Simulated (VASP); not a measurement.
# InGaO (P-6m2) in VASP: further runs

Runs on InGaO. Level: PBE. Tasks: relaxation of cell and atoms, single point.

Everything below comes from runs of VASP 6.6.1. Logs are shortened: lines on timing, memory, paths and dates and some standing lists are left out, and cuts for length are marked.

### Step 1. The cell of the first run

It takes space group P-6m2 (No. 187, hexagonal). Conventional cell: a = 4.132 Å, b = 4.132 Å, c = 3.588 Å, α = 90.00°, β = 90.00°, γ = 120.00°. In (site symmetry -6m2) has 6 O at 2.98 Å and 6 Ga at 2.98 Å and 2 In at 3.59 Å within 3.9 Å. Ga (site symmetry -6m2) has 3 O at 2.39 Å and 6 In at 2.98 Å within 3.2 Å. O (site symmetry -6m2) has 3 Ga at 2.39 Å and 6 In at 2.98 Å within 3.2 Å.

The cell was generated, and may not be a known phase.

### Step 2. Relaxation of cell and atoms, PBE

File INCAR:

```
SYSTEM = InGaO
PREC = Accurate
ENCUT = 600
EDIFF = 1E-7
ISMEAR = 0
SIGMA = 0.15
LREAL = .FALSE.
LASPH = .TRUE.
NELM = 120
ALGO = Normal
ISIF = 3
LWAVE = .FALSE.
LCHARG = .FALSE.
GGA = PE
IBRION = 2
NSW = 36
EDIFFG = -0.08
GGA_COMPAT = .FALSE.
NELMIN = 4
```

File KPOINTS:

```
regular mesh
0
G
  4 4 4
  0 0 0
```

File POSCAR:

```
InGaO
1.0
    4.1318464700      0.0000000000      0.0000000000
   -2.0659232300      3.5782840000      0.0000000000
    0.0000000000      0.0000000000      3.5878650900
In Ga O
1 1 1
Direct
    0.3333333300      0.6666666700      0.0000000000
    0.0000000000      0.0000000000      0.5000000000
    0.6666666700      0.3333333300      0.5000000000
```

Potentials or basis: VASP PAW PBE potentials, release 64 (In_d, Ga_d, O).

Command:

```bash
> cat potpaw_PBE.64/In_d/POTCAR potpaw_PBE.64/Ga_d/POTCAR potpaw_PBE.64/O/POTCAR > POTCAR
> mpirun -np 1 vasp_std > vasp.out
```

OUTCAR:

```text
SYSTEM = InGaO
   PREC = Accurate
   ENCUT = 600
   EDIFF = 1E-7
   ISMEAR = 0
   LREAL = .FALSE.
   LASPH = .TRUE.
   NELM = 120
   ISIF = 3
   GGA = PE
   IBRION = 2
   NSW = 36
   EDIFFG = -0.08
   NELMIN = 4

 ion  position               nearest neighbor table
   1  0.333  0.667  0.000-   3 2.98   3 2.98   2 2.98   2 2.98   3 2.98   3 2.98   2 2.98   2 2.98
                             2 2.98   2 2.98   3 2.98   3 2.98
   2  0.000  0.000  0.500-   3 2.39   3 2.39   3 2.39   1 2.98   1 2.98   1 2.98   1 2.98   1 2.98
                             1 2.98
   3  0.667  0.333  0.500-   2 2.39   2 2.39   2 2.39   1 2.98   1 2.98   1 2.98   1 2.98   1 2.98
                             1 2.98

  LATTYP: Found a hexagonal cell.
 ALAT       =     4.1318464700
 C/A-ratio  =     0.8683442417

  Lattice vectors:

 A1 = (   4.1318464700,   0.0000000000,   0.0000000000)
 A2 = (  -2.0659232300,   3.5782840000,   0.0000000000)
 A3 = (   0.0000000000,   0.0000000000,   3.5878650900)

Analysis of symmetry for initial positions (statically):
=====================================================================
 Subroutine PRICEL returns:
 Original cell was already a primitive cell.

 Routine SETGRP: Setting up the symmetry group for a
 hexagonal supercell.

 Subroutine GETGRP returns: Found 12 space group operations
 (whereof 12 operations were pure point group operations)
 out of a pool of 24 trial point group operations.

The static configuration has the point symmetry D_3h.

Analysis of symmetry for dynamics (positions and initial velocities):
=====================================================================
 Subroutine PRICEL returns:
 Original cell was already a primitive cell.

 Routine SETGRP: Setting up the symmetry group for a
 hexagonal supercell.

 Subroutine GETGRP returns: Found 12 space group operations
 (whereof 12 operations were pure point group operations)
 out of a pool of 24 trial point group operations.

The dynamic configuration has the point symmetry D_3h.

 Subroutine INISYM returns: Found 12 space group operations
 (whereof 12 operations are pure point group operations),
 and found     1 'primitive' translations

----------------------------------------------------------------------------------------

                                     Primitive cell

  volume of cell :      53.0463

  direct lattice vectors                    reciprocal lattice vectors
     4.131846470  0.000000000  0.000000000     0.242022545  0.139731782  0.000000000
    -2.065923230  3.578284000  0.000000000     0.000000000  0.279463564  0.000000000
     0.000000000  0.000000000  3.587865090     0.000000000  0.000000000  0.278717280

  length of vectors
     4.131846470  4.131846461  3.587865090     0.279463563  0.279463564  0.278717280

  position of ions in fractional coordinates (direct lattice)
     0.333333330  0.666666670  0.000000000
     0.000000000  0.000000000  0.500000000
     0.666666670  0.333333330  0.500000000

  ion indices of the primitive-cell ions
   primitive index   ion index
                 1           1
                 2           2
                 3           3

----------------------------------------------------------------------------------------

 KPOINTS: regular mesh

Automatic generation of k-mesh.
 Grid dimensions read from file:
 generate k-points for:    4    4    4

 Generating k-lattice:

  Cartesian coordinates                     Fractional coordinates (reciprocal lattice)
     0.060505636  0.034932945  0.000000000     0.250000000 -0.000000000  0.000000000
     0.000000000  0.069865891  0.000000000     0.000000000  0.250000000  0.000000000
     0.000000000  0.000000000  0.069679320     0.000000000  0.000000000  0.250000000

  Length of vectors
     0.069865891  0.069865891  0.069679320

  Shift w.r.t. Gamma in fractional coordinates (k-lattice)
     0.000000000  0.000000000  0.000000000

 Subroutine IBZKPT returns following result:
 ===========================================

 Found     12 irreducible k-points:

 Following reciprocal coordinates:
[... 38 lines left out ...]
   IALGO  =     38    algorithm
   IMIX   =      4    mixing-type and parameters
     AMIX     =   0.40;   BMIX     =  1.00
     AMIX_MAG =   1.60;   BMIX_MAG =  1.00
  volume/ion in A,a.u.               =      17.68       119.32
  Fermi-wavevector in a.u.,A,eV,Ry     =   1.383268  2.613998 26.033816  1.913432
  Thomas-Fermi vector in A             =   2.507882
   LORBIT       =      0    0 simple, 1 ext, 2 COOP (PROOUT), +10 PAW based schemes
   GGA     = PE    functional components
   LHFCALC =     F    Hartree Fock is set to
   AEXX    =    0.0000 exact exchange contribution
   IVDW    =     0    specifies the selected vdW correction
   LEPSILON=     F    determine dielectric tensor
   LRPA    =     F    only Hartree local field effects (RPA)
 conjugate gradient relaxation of ions
 non-spin polarized calculation
 Gauss-broadening in eV      SIGMA  =   0.15
  energy-cutoff  :      600.00
  volume of cell :       53.05
 maximum number of plane-waves:      1784
 NGX is ok and might be reduce to    36

--------------------------------------- Ionic step        1  -------------------------------------------

 number of electron      31.9999998 magnetization

 Free energy of the ion-electron system (eV)
  ---------------------------------------------------
  ext. energy  EPLUGINS =         0.00000000
  ---------------------------------------------------
  free energy    TOTEN  =       -11.23152563 eV

  energy without entropy =      -11.22316742  energy(sigma->0) =      -11.22734653

------------------------ aborting loop because EDIFF is reached ----------------------------------------

  FORCE on cell =-STRESS in cart. coord.  units (eV):
  Direction    XX          YY          ZZ          XY          YZ          ZX
  --------------------------------------------------------------------------------------
  -------------------------------------------------------------------------------------
  Total       -1.4367406     -1.4367406      0.9801069     -0.0000000      0.0000000      0.0000000
  in kB      -43.3944164    -43.3944162     29.6025385     -0.0000001      0.0000000      0.0000000
  external PRESSURE =     -19.0620980 kB  Pullay stress =       0.0000000 kB
[... 92 lines left out ...]
  FREE ENERGIE OF THE ION-ELECTRON SYSTEM (eV)
  ---------------------------------------------------
  free  energy   TOTEN  =       -11.3281186939 eV

  energy  without entropy=      -11.3185853695  energy(sigma->0) =      -11.32335203

[... ionic steps 4 to 9 ...]

--------------------------------------- Ionic step       10  -------------------------------------------

 number of electron      31.9999997 magnetization

------------------------ aborting loop because EDIFF is reached ----------------------------------------

  FORCE on cell =-STRESS in cart. coord.  units (eV):
  Direction    XX          YY          ZZ          XY          YZ          ZX
  --------------------------------------------------------------------------------------
  -------------------------------------------------------------------------------------
  Total       -0.6838218     -0.6838218     -0.8555365     -0.0000000      0.0000000     -0.0000000
  in kB      -19.3738892    -19.3738891    -24.2388720     -0.0000000      0.0000000     -0.0000000
  external PRESSURE =     -20.9955501 kB  Pullay stress =       0.0000000 kB
[... 59 lines left out ...]
  energy  without entropy=      -11.7832167140  energy(sigma->0) =      -11.78724470

--------------------------------------- Ionic step       12  -------------------------------------------

 number of electron      32.0000003 magnetization

 Free energy of the ion-electron system (eV)
  ---------------------------------------------------
  ext. energy  EPLUGINS =         0.00000000
  ---------------------------------------------------
  free energy    TOTEN  =       -11.79241615 eV

  energy without entropy =      -11.78439840  energy(sigma->0) =      -11.78840727

 E-fermi :   6.1763     XC(G=0): -10.4275

 val. band max:        6.1760895732   @ k =   0.2500   0.0000   0.0000
 cond. band min:       6.5659881423   @ k =   0.2500   0.2500   0.5000
 fundamental gap:      0.3898985691
 Fermi energy:         6.1762961521

 k-point     1 :       0.0000    0.0000    0.0000
  band No.  band energies     occupation
      1     -13.4481      2.00000
      2      -9.2712      2.00000
      3      -9.2712      2.00000
      4      -9.1753      2.00000
      5      -9.1753      2.00000
      6      -9.0613      2.00000
[... 12 lines left out ...]
     19      11.3471      0.00000
[... 282 lines left out ...]
  FREE ENERGIE OF THE ION-ELECTRON SYSTEM (eV)
  ---------------------------------------------------
  free  energy   TOTEN  =       -11.7924161473 eV

  energy  without entropy=      -11.7843983985  energy(sigma->0) =      -11.78840727

 reached required accuracy - stopping structural energy minimisation
```

Wall time 4 min (1 thread of Intel Xeon 8481C, shared host); peak memory 0.21 GiB.

What came out:

| Property | Result |
| --- | --- |
| Free energy | -11.7924 eV |
| Relaxed volume | 18.25 Å³/atom |
| Relaxed cell | a = 3.562 Å, b = 3.562 Å, c = 4.983 Å, α = 90.00°, β = 90.00°, γ = 120.00° |
| Space group after relaxing (to 0.1 Å) | P-6m2 (No. 187) |
| Energy gained by relaxing | 187.0 meV/atom |
| Ionic steps | 12 |
| Pressure after relaxing | 0.0 GPa |
| Band gap on the k mesh | zero (bands 16 and 17 overlap by 0.39 eV) |

Stress tensor (GPa, compression positive):
```
 0.15  0.00  0.00
 0.00  0.15  0.00
 0.00  0.00 -0.37
```

The path:
```
step  energy change (eV)  largest force (eV/Å)  pressure (GPa)  volume (Å³)
   1              0.0000                0.0000           -1.91        53.05
   2             -0.0646                0.0000            0.51        51.42
   3             -0.0966                0.0000            4.31        49.32
   4             -0.1411                0.0000            4.10        49.69
   5             -0.2619                0.0000            3.60        50.65
   6             -0.4725                0.0000            3.03        51.92
   7             -0.1644                0.0000            5.16        52.08
   8             -0.5359                0.0000            3.30        52.28
   9             -0.5325                0.0000            3.60        52.35
  10             -0.5481                0.0000           -2.10        56.55
  11             -0.5597                0.0000           -0.06        54.82
  12             -0.5609                0.0000           -0.02        54.75
```

Final structure:
```
CELL_PARAMETERS angstrom
3.56211 0.00000 0.00000
-1.78105 3.08487 0.00000
0.00000 0.00000 4.98277
ATOMIC_POSITIONS crystal
In 0.33333 0.66667 0.00000
Ga 0.00000 0.00000 0.50000
O 0.66667 0.33333 0.50000
```

Levels at points of the mesh, in eV from the Fermi level:
| k point | band 14 | band 15 | band 16 | band 17 | band 18 | band 19 |
| --- | --- | --- | --- | --- | --- | --- |
| (0.00, 0.00, 0.00) | -4.41 | -4.41 | -1.37 | 0.93 | 5.17 | 5.17 |
| (0.50, 0.00, 0.00) | -3.90 | -3.37 | -1.93 | 0.61 | 1.82 | 4.44 |
| (0.00, 0.00, 0.50) | -4.41 | -4.41 | -2.64 | 4.88 | 5.79 | 6.14 |
| (0.50, 0.00, 0.50) | -4.72 | -3.91 | -0.79 | -0.39 | 1.69 | 4.43 |

Caveat: the k points lie up to 0.51 Å⁻¹ apart in the final cell; a cell axis changed by over 15 % at a fixed basis, so the end point is rough; spin-orbit coupling is left out, which moves the levels of the heavy elements.

[end of part 1 of 2]

The gap in the log of VASP goes by the Fermi energy; the results here count the filled bands.